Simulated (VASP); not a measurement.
A run of VASP 6.6.1:

File INCAR:

```
SYSTEM = Si2Ni
PREC = Accurate
ENCUT = 520
EDIFF = 1E-6
ISMEAR = 0
SIGMA = 0.15
LREAL = .False.
LASPH = .True.
NELM = 80
ALGO = Normal
ISIF = 2
LWAVE = .False.
LCHARG = .False.
GGA = PE
NBANDS = 27
```

File KPOINTS:

```
regular mesh
0
Gamma
  10 10 6
  0 0 0
```

The input POSCAR:

```
Si2Ni
1.0
   -0.0000230268     -2.7295853294     -2.7334925558
   -0.0001070261      2.7296477793     -2.7335550057
    5.4144094316     -0.0000839993      0.0001300528
Si Ni
4 2
Direct
    0.0000017708      0.4999862987      0.7500024508
    0.5000032557     -0.0000171450      0.2500023516
   -0.0000058133      0.5000134388      0.2499948309
    0.5000000609      0.0000153181      0.7499993300
    0.0000048553     -0.0000013716      0.0000008132
    0.4999958705      0.5000034609      0.5000002235
```

Potentials or basis: VASP PAW PBE potentials, release 64 (Si, Ni).

Run with:

```sh
$ cat potpaw_PBE.64/Si/POTCAR potpaw_PBE.64/Ni/POTCAR > POTCAR
$ mpirun -np 1 vasp_std > vasp.out
```

Hardware: 1 thread of Intel(R) Xeon(R) 6975P-C (Granite Rapids), with other jobs on the host.

Q: Estimate the wall time of this run.

A: Wall time 4.1 min on 1 thread of Intel(R) Xeon(R) 6975P-C (Granite Rapids), with other jobs on the host, peak memory 0.6 GiB. Counts: scf iterations 15, k points 304.
